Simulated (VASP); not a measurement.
# NbAl2N3 (P6/mmm) in VASP: further runs

NbAl2N3 is run at these levels: PBE; tasks: single point.

Everything below comes from runs of VASP 6.6.1. Logs are shortened: lines on timing, memory, paths and dates and some standing lists are left out, and cuts for length are marked.

## (1) The cell of the first run

Symmetry: P6/mmm, No. 191, hexagonal system. Conventional cell: a = 4.300 Å, b = 4.300 Å, c = 4.065 Å, α = 90.00°, β = 90.00°, γ = 120.00°. Within 2.7 Å of Al (site symmetry -6m2) lie 5 N at 2.03 to 2.48 Å and 3 Al at 2.48 Å. Within 2.7 Å of Nb (site symmetry 6/mmm) lie 8 N at 2.03 to 2.48 Å. Within 2.7 Å of N (site symmetry -6m2) lie 2 Al at 2.03 Å and 3 Nb at 2.48 Å and 3 N at 2.48 Å. Within 2.7 Å of N (site symmetry 6/mmm) lie 2 Nb at 2.03 Å and 6 Al at 2.48 Å.

## (2) Single point, PBE

Contents of INCAR:

```
SYSTEM = NbAl2N3
PREC = Accurate
ENCUT = 600
EDIFF = 1E-6
ISMEAR = 0
SIGMA = 0.15
LREAL = .FALSE.
LASPH = .TRUE.
NELM = 120
ALGO = Normal
ISIF = 2
LWAVE = .FALSE.
LCHARG = .FALSE.
GGA = PE
NBANDS = 26
GGA_COMPAT = .FALSE.
```

Contents of KPOINTS:

```
regular mesh
0
G
  3 3 3
  0 0 0
```

Contents of POSCAR:

```
NbAl2N3
1.0
    4.2998473225      0.0000000000      0.0000000000
   -2.1499236612      3.7237770137      0.0000000000
    0.0000000000      0.0000000000      4.0653814944
Al Nb N
2 1 3
Direct
    0.3333333333      0.6666666667      0.5000000000
    0.6666666667      0.3333333333      0.5000000000
    0.0000000000      0.0000000000      0.0000000000
    0.3333333333      0.6666666667      0.0000000000
    0.6666666667      0.3333333333      0.0000000000
    0.0000000000      0.0000000000      0.5000000000
```

Potentials or basis: VASP PAW PBE potentials, release 64 (Al, Nb_sv, N).

Command:

```console
cat potpaw_PBE.64/Al/POTCAR potpaw_PBE.64/Nb_sv/POTCAR potpaw_PBE.64/N/POTCAR > POTCAR
mpirun -np 1 vasp_std > vasp.out
```

OUTCAR:

```text
SYSTEM = NbAl2N3
   PREC = Accurate
   ENCUT = 600
   EDIFF = 1E-6
   ISMEAR = 0
   LREAL = .FALSE.
   LASPH = .TRUE.
   NELM = 120
   ISIF = 2
   GGA = PE

 ion  position               nearest neighbor table
   1  0.333  0.667  0.500-   4 2.03   4 2.03   6 2.48   2 2.48   2 2.48   6 2.48   6 2.48   2 2.48

   2  0.667  0.333  0.500-   5 2.03   5 2.03   6 2.48   1 2.48   1 2.48   6 2.48   6 2.48   1 2.48

   3  0.000  0.000  0.000-   6 2.03   6 2.03
   4  0.333  0.667  0.000-   1 2.03   1 2.03
   5  0.667  0.333  0.000-   2 2.03   2 2.03
   6  0.000  0.000  0.500-   3 2.03   3 2.03   1 2.48   2 2.48   1 2.48   2 2.48   2 2.48   1 2.48

  LATTYP: Found a hexagonal cell.
 ALAT       =     4.2998473225
 C/A-ratio  =     0.9454711271

  Lattice vectors:

 A1 = (   4.2998473225,   0.0000000000,   0.0000000000)
 A2 = (  -2.1499236612,   3.7237770137,   0.0000000000)
 A3 = (   0.0000000000,   0.0000000000,   4.0653814944)

Analysis of symmetry for initial positions (statically):
=====================================================================
 Subroutine PRICEL returns:
 Original cell was already a primitive cell.

 Routine SETGRP: Setting up the symmetry group for a
 hexagonal supercell.

 Subroutine GETGRP returns: Found 24 space group operations
 (whereof 24 operations were pure point group operations)
 out of a pool of 24 trial point group operations.

The static configuration has the point symmetry D_6h.

Analysis of symmetry for dynamics (positions and initial velocities):
=====================================================================
 Subroutine PRICEL returns:
 Original cell was already a primitive cell.

 Routine SETGRP: Setting up the symmetry group for a
 hexagonal supercell.

 Subroutine GETGRP returns: Found 24 space group operations
 (whereof 24 operations were pure point group operations)
 out of a pool of 24 trial point group operations.

The dynamic configuration has the point symmetry D_6h.

 Subroutine INISYM returns: Found 24 space group operations
 (whereof 24 operations are pure point group operations),
 and found     1 'primitive' translations

----------------------------------------------------------------------------------------

                                     Primitive cell

  volume of cell :      65.0936

  direct lattice vectors                    reciprocal lattice vectors
     4.299847322  0.000000000  0.000000000     0.232566397  0.134272272  0.000000000
    -2.149923661  3.723777014  0.000000000     0.000000000  0.268544544  0.000000000
     0.000000000  0.000000000  4.065381494     0.000000000  0.000000000  0.245979375

  length of vectors
     4.299847322  4.299847322  4.065381494     0.268544544  0.268544544  0.245979375

  position of ions in fractional coordinates (direct lattice)
     0.333333333  0.666666667  0.500000000
     0.666666667  0.333333333  0.500000000
     0.000000000  0.000000000  0.000000000
     0.333333333  0.666666667  0.000000000
     0.666666667  0.333333333  0.000000000
     0.000000000  0.000000000  0.500000000

  ion indices of the primitive-cell ions
   primitive index   ion index
                 1           1
                 2           2
                 3           3
                 4           4
                 5           5
                 6           6

----------------------------------------------------------------------------------------

 KPOINTS: regular mesh

Automatic generation of k-mesh.
 Grid dimensions read from file:
 generate k-points for:    3    3    3

 Generating k-lattice:

  Cartesian coordinates                     Fractional coordinates (reciprocal lattice)
     0.077522132  0.044757424  0.000000000     0.333333333  0.000000000  0.000000000
     0.000000000  0.089514848  0.000000000     0.000000000  0.333333333  0.000000000
     0.000000000  0.000000000  0.081993125     0.000000000  0.000000000  0.333333333

  Length of vectors
     0.089514848  0.089514848  0.081993125

  Shift w.r.t. Gamma in fractional coordinates (k-lattice)
     0.000000000  0.000000000  0.000000000

 Subroutine IBZKPT returns following result:
 ===========================================

 Found      6 irreducible k-points:

 Following reciprocal coordinates:
            Coordinates               Weight
  0.000000  0.000000  0.000000      1.000000
  0.333333 -0.000000  0.000000      6.000000
  0.333333  0.333333  0.000000      2.000000
  0.000000  0.000000  0.333333      2.000000
  0.333333 -0.000000  0.333333     12.000000
  0.333333  0.333333  0.333333      4.000000
   k-points           NKPTS =      6   k-points in BZ     NKDIM =      6   number of bands    NBANDS=     26
   number of dos      NEDOS =    301   number of ions     NIONS =      6
   total plane-waves  NPLWV =  41472
   dimension x,y,z NGX =    36 NGY =   36 NGZ =   32
   dimension x,y,z NGXF=    72 NGYF=   72 NGZF=   64
   ions per type =               2   1   3
   NGX,Y,Z   is equivalent  to a cutoff of  13.92, 13.92, 13.09 a.u.
   NGXF,Y,Z  is equivalent  to a cutoff of  27.84, 27.84, 26.17 a.u.
 SYSTEM =  NbAl2N3
   PREC   = accura    normal or accurate (medium, high low for compatibility)
   ISTART =      0    job   : 0-new  1-cont  2-samecut
   ICHARG =      2    charge: 1-file 2-atom 10-const
   ISPIN  =      1    spin polarized calculation?
   LNONCOLLINEAR =      F non collinear calculations
   LSORBIT =      F    spin-orbit coupling
   LASPH  =      T    aspherical Exc in radial PAW
   ENCUT  =  600.0 eV  44.10 Ry    6.64 a.u.   8.59  8.59  8.12*2*pi/ulx,y,z
   NELM   =    120;   NELMIN=  2; NELMDL= -5     # of ELM steps
   EDIFF  = 0.1E-05   stopping-criterion for ELM
   LREAL  =      F    real-space projection
   EDIFFG = 0.1E-04   stopping-criterion for IOM
   NSW    =      0    number of steps for IOM
   IBRION =     -1    ionic relax: 0-MD 1-quasi-New 2-CG
   NFREE  =      0    steps in history (QN), initial steepest desc. (CG)
   ISIF   =      2    stress and relaxation
   ISYM   =      2    0-nonsym 1-usesym 2-fastsym
   POTIM  = 0.5000    time-step for ionic-motion
   TEBEG  =    0.0;   TEEND  =   0.0 temperature during run
   PSTRESS=    0.0 pullay stress
   NELECT =      34.0000    total number of electrons
   NUPDOWN=      -1.0000    fix difference up-down
   EMIN   =  10.00;   EMAX   =-10.00  energy-range for DOS
   EFERMI =   0.00;   METHOD = LEGACY
   ISMEAR =     0;   SIGMA  =   0.15  broadening in eV -4-tet -1-fermi 0-gaus
   EFERMI_NEDOS =   21; number of points for ismear=-14 and -15
   IALGO  =     38    algorithm
   IMIX   =      4    mixing-type and parameters
     AMIX     =   0.40;   BMIX     =  1.00
     AMIX_MAG =   1.60;   BMIX_MAG =  1.00
  volume/ion in A,a.u.               =      10.85        73.21
  Fermi-wavevector in a.u.,A,eV,Ry     =   1.318424  2.491460 23.650220  1.738242
  Thomas-Fermi vector in A             =   2.448395
   LORBIT       =      0    0 simple, 1 ext, 2 COOP (PROOUT), +10 PAW based schemes
   GGA     = PE    functional components
   LHFCALC =     F    Hartree Fock is set to
   AEXX    =    0.0000 exact exchange contribution
   IVDW    =     0    specifies the selected vdW correction
   LEPSILON=     F    determine dielectric tensor
   LRPA    =     F    only Hartree local field effects (RPA)
 non-spin polarized calculation
 Gauss-broadening in eV      SIGMA  =   0.15
  energy-cutoff  :      600.00
  volume of cell :       65.09
 maximum number of plane-waves:      2218
 NGX is ok and might be reduce to    36
   NGX = 17   NGY = 17   NGZ = 17

 number of electron      33.9999998 magnetization

 Free energy of the ion-electron system (eV)
  ---------------------------------------------------
  ext. energy  EPLUGINS =         0.00000000
  ---------------------------------------------------
  free energy    TOTEN  =       -41.27122591 eV

  energy without entropy =      -41.24453030  energy(sigma->0) =      -41.25787810

 E-fermi :   9.7282     XC(G=0): -11.9021

 val. band max:        9.5947224625   @ k =   0.0000   0.0000   0.3333
 cond. band min:       9.7940019464   @ k =   0.3333   0.3333   0.3333
 fundamental gap:      0.1992794838
 Fermi energy:         9.7281800960

 k-point     1 :       0.0000    0.0000    0.0000
  band No.  band energies     occupation
      1     -46.2724      2.00000
      2     -22.4737      2.00000
      3     -22.2444      2.00000
      4     -22.2444      2.00000
      5      -7.1282      2.00000
      6      -5.3541      2.00000
[... 18 lines left out ...]
     25      15.7228      0.00000
     26      16.9605      0.00000

 k-point     2 :       0.3333   -0.0000    0.0000
  band No.  band energies     occupation
      1     -46.2715      2.00000
      2     -22.4716      2.00000
      3     -22.2734      2.00000
      4     -22.2504      2.00000
      5      -6.5200      2.00000
      6      -5.2330      2.00000
[... 18 lines left out ...]
     25      17.0001      0.00000
     26      17.5686      0.00000

 k-point     3 :       0.3333    0.3333    0.0000
  band No.  band energies     occupation
      1     -46.2711      2.00000
      2     -22.4705      2.00000
      3     -22.2706      2.00000
      4     -22.2706      2.00000
      5      -6.1570      2.00000
      6      -4.7990      2.00000
[... 18 lines left out ...]
     25      16.0130      0.00000
     26      17.5055      0.00000

 k-point     4 :       0.0000    0.0000    0.3333
  band No.  band energies     occupation
      1     -46.2711      2.00000
      2     -22.5415      2.00000
      3     -22.2405      2.00000
      4     -22.2405      2.00000
      5      -6.3289      2.00000
      6      -5.2385      2.00000
[... 18 lines left out ...]
     25      17.2021      0.00000
     26      17.8128      0.00000

 k-point     5 :       0.3333   -0.0000    0.3333
  band No.  band energies     occupation
      1     -46.2703      2.00000
      2     -22.5383      2.00000
      3     -22.2687      2.00000
      4     -22.2463      2.00000
      5      -5.6650      2.00000
      6      -5.0123      2.00000
[... 18 lines left out ...]
     25      15.8803      0.00000
     26      17.0448      0.00000

 k-point     6 :       0.3333    0.3333    0.3333
  band No.  band energies     occupation
      1     -46.2699      2.00000
      2     -22.5367      2.00000
      3     -22.2660      2.00000
      4     -22.2660      2.00000
      5      -5.2478      2.00000
      6      -4.5710      2.00000
[... 18 lines left out ...]
     25      17.1291      0.00000
     26      17.1294      0.00000

------------------------ aborting loop because EDIFF is reached ----------------------------------------

  FORCE on cell =-STRESS in cart. coord.  units (eV):
  Direction    XX          YY          ZZ          XY          YZ          ZX
  --------------------------------------------------------------------------------------
  -------------------------------------------------------------------------------------
  Total       -0.3252278     -0.3252278     -0.4144810     -0.0000000      0.0000000      0.0000000
  in kB       -8.0049795     -8.0049795    -10.2018104     -0.0000000      0.0000000      0.0000000
  external PRESSURE =      -8.7372565 kB  Pullay stress =       0.0000000 kB

 VOLUME and BASIS-vectors are now :
 -----------------------------------------------------------------------------
  energy-cutoff  :      600.00
  volume of cell :       65.09
      direct lattice vectors                 reciprocal lattice vectors
     4.299847322  0.000000000  0.000000000     0.232566397  0.134272272  0.000000000
    -2.149923661  3.723777014  0.000000000     0.000000000  0.268544544  0.000000000
     0.000000000  0.000000000  4.065381494     0.000000000  0.000000000  0.245979375

 POSITION                                       TOTAL-FORCE (eV/Angst)
 -----------------------------------------------------------------------------------
     -0.00000      2.48252      2.03269        -0.000000     -0.000000     -0.000000
      2.14992      1.24126      2.03269        -0.000000     -0.000000     -0.000000
      0.00000      0.00000      0.00000        -0.000000     -0.000000     -0.000000
     -0.00000      2.48252      0.00000        -0.000000      0.000000      0.000000
      2.14992      1.24126      0.00000         0.000000      0.000000     -0.000000
      0.00000      0.00000      2.03269        -0.000000     -0.000000     -0.000000
 -----------------------------------------------------------------------------------
    total drift:                               -0.000000      0.000000      0.000000

  FREE ENERGIE OF THE ION-ELECTRON SYSTEM (eV)
  ---------------------------------------------------
  free  energy   TOTEN  =       -41.2712259064 eV

  energy  without entropy=      -41.2445302959  energy(sigma->0) =      -41.25787810
```

Wall time 8 s (1 thread of Intel Xeon 6975P-C (Granite Rapids), shared host); peak memory 0.19 GiB.

What came out:

- Free energy: -41.2712 eV
- Pressure: -0.9 GPa
- Band gap on the k mesh: zero (band 17 reaches 10.11 eV, above the bottom of band 18 at 9.02 eV)

Stress tensor (GPa, compression positive):
```
-0.80  0.00  0.00
 0.00 -0.80  0.00
 0.00  0.00 -1.02
```

Caveat: the k points lie up to 0.56 Å⁻¹ apart.

## (3) Single point, PBE

This run uses another cell than the first one, of 10.47 Å³/atom, 0.965 times its volume.

INCAR is that of step 2.

Contents of KPOINTS:

```
regular mesh
0
G
  3 3 4
  0 0 0
```

Contents of POSCAR:

```
NbAl2N3
1.0
    5.1876300815      0.0000000000      0.0000000000
   -2.5938150408      4.4926194360      0.0000000000
    0.0000000000      0.0000000000      2.6942221617
Al Nb N
2 1 3
Direct
    0.3333333333      0.6666666667      0.5000000000
    0.6666666667      0.3333333333      0.5000000000
    0.0000000000      0.0000000000      0.5000000000
    0.5000000000      0.5000000000      0.0000000000
    0.5000000000      0.0000000000      0.0000000000
    0.0000000000      0.5000000000      0.0000000000
```

Potentials or basis: VASP PAW PBE potentials, release 64 (Al, Nb_sv, N).

Command:

```console
cat potpaw_PBE.64/Al/POTCAR potpaw_PBE.64/Nb_sv/POTCAR potpaw_PBE.64/N/POTCAR > POTCAR
mpirun -np 1 vasp_std > vasp.out
```

It took 14 s on 1 thread of Intel Xeon 6975P-C (Granite Rapids), shared host; peak memory 0.2 GiB.

The run converged. Its results:

```
Free energy            : -41.0582 eV
Pressure               : -0.8 GPa
Band gap on the k mesh : zero (band 17 reaches 10.82 eV, above the bottom of band 18 at 9.30 eV)
```

Stress tensor (GPa, compression positive):
```
-0.80  0.00  0.00
 0.00 -0.80  0.00
 0.00  0.00 -0.71
```

Levels at points of the mesh, in eV from the Fermi level:
```tsv
k point	band 13	band 14	band 15	band 16	band 17	band 18	band 19	band 20	band 21	band 22
(0.00, 0.00, 0.00)	-0.40	-0.40	-0.37	-0.37	-0.24	-0.24	-0.24	0.58	2.68	2.68
(0.00, 0.00, 0.50)	-5.04	-0.45	-0.45	0.59	1.28	1.28	1.76	1.76	2.39	3.05
```

Caveat: the k points lie up to 0.58 Å⁻¹ apart.

## (4) Single point, PBE

This run uses another cell than the first one, of 10.45 Å³/atom, 0.963 times its volume.

Contents of INCAR:

```
SYSTEM = NbAl2N3
PREC     = Accurate       ! precision mode
ENCUT    = 600            ! plane-wave cutoff, eV
EDIFF    = 1E-6           ! SCF threshold, eV
ISMEAR   = 0              ! smearing method
SIGMA    = 0.15           ! smearing width, eV
LREAL    = .FALSE.        ! projectors in reciprocal space
LASPH    = .TRUE.         ! aspherical terms in the spheres
NELM     = 120            ! most SCF steps
ALGO     = Normal         ! electronic algorithm
ISIF     = 2              ! what is computed and relaxed
LWAVE    = .FALSE.        ! write WAVECAR
LCHARG   = .FALSE.        ! write CHGCAR
GGA      = PE             ! functional
NBANDS   = 26             ! bands
GGA_COMPAT= .FALSE.
```

KPOINTS is that of step 3.

Contents of POSCAR:

```
NbAl2N3
1.0
    5.1824156317      0.0000000029      0.0000000000
   -2.5912078184      4.4881035886      0.0000000000
    0.0000000000      0.0000000000      2.6944297003
Al Nb N
2 1 3
Direct
    0.3333333333      0.6666666667      0.0000000000
    0.6666666667      0.3333333333      0.0000000000
    0.0000000000      0.0000000000      0.0000000000
    0.5000000000      0.0000000000      0.5000000000
    0.5000000000      0.5000000000      0.5000000000
    0.0000000000      0.5000000000      0.5000000000
```

Command:

```console
cat potpaw_PBE.64/Al/POTCAR potpaw_PBE.64/Nb_sv/POTCAR potpaw_PBE.64/N/POTCAR > POTCAR
mpirun -np 1 vasp_std > vasp.out
```

Run time: 14 s. Hardware: 1 thread of Intel Xeon 6975P-C (Granite Rapids), shared host; peak memory 0.19 GiB.

Results (log left out):

- Free energy: -41.0584 eV
- Pressure: -0.5 GPa
- Band gap on the k mesh: zero (band 17 reaches 10.85 eV, above the bottom of band 18 at 9.33 eV)

Stress tensor (GPa, compression positive):
```
-0.33  0.00  0.00
 0.00 -0.33  0.00
 0.00  0.00 -0.73
```

Levels at points of the mesh, in eV from the Fermi level:
| k point | band 15 | band 16 | band 17 | band 18 | band 19 | band 20 |
| --- | --- | --- | --- | --- | --- | --- |
| (0.00, 0.00, 0.00) | -0.38 | -0.38 | -0.24 | -0.23 | -0.23 | 0.58 |
| (0.00, 0.00, 0.50) | -0.44 | 0.60 | 1.28 | 1.28 | 1.77 | 1.77 |

Caveat: the k points lie up to 0.58 Å⁻¹ apart.

## (5) The runs side by side

```tsv
cell	k mesh	gap on the mesh (eV)	pressure (GPa)
a = 4.300, b = 4.300, c = 4.065 Å, angles 90.0, 90.0, 120.0°, 6 atoms	3 × 3 × 3	none	-0.9
a = 5.188, b = 5.188, c = 2.694 Å, angles 90.0, 90.0, 120.0°, 6 atoms	3 × 3 × 4	none	-0.8
a = 5.182, b = 5.182, c = 2.694 Å, angles 90.0, 90.0, 120.0°, 6 atoms	3 × 3 × 4	none	-0.5
```

Alike in all rows: task single point; level PBE; potentials or basis VASP PAW PBE potentials, release 64 (Al, Nb_sv, N); no spin polarisation; cutoff (eV) 600; smearing gaussian 0.15 eV.

Caveats: all runs use coarse meshes.

Total energies depend on the potentials used, so only differences within one code and one set of settings carry meaning.
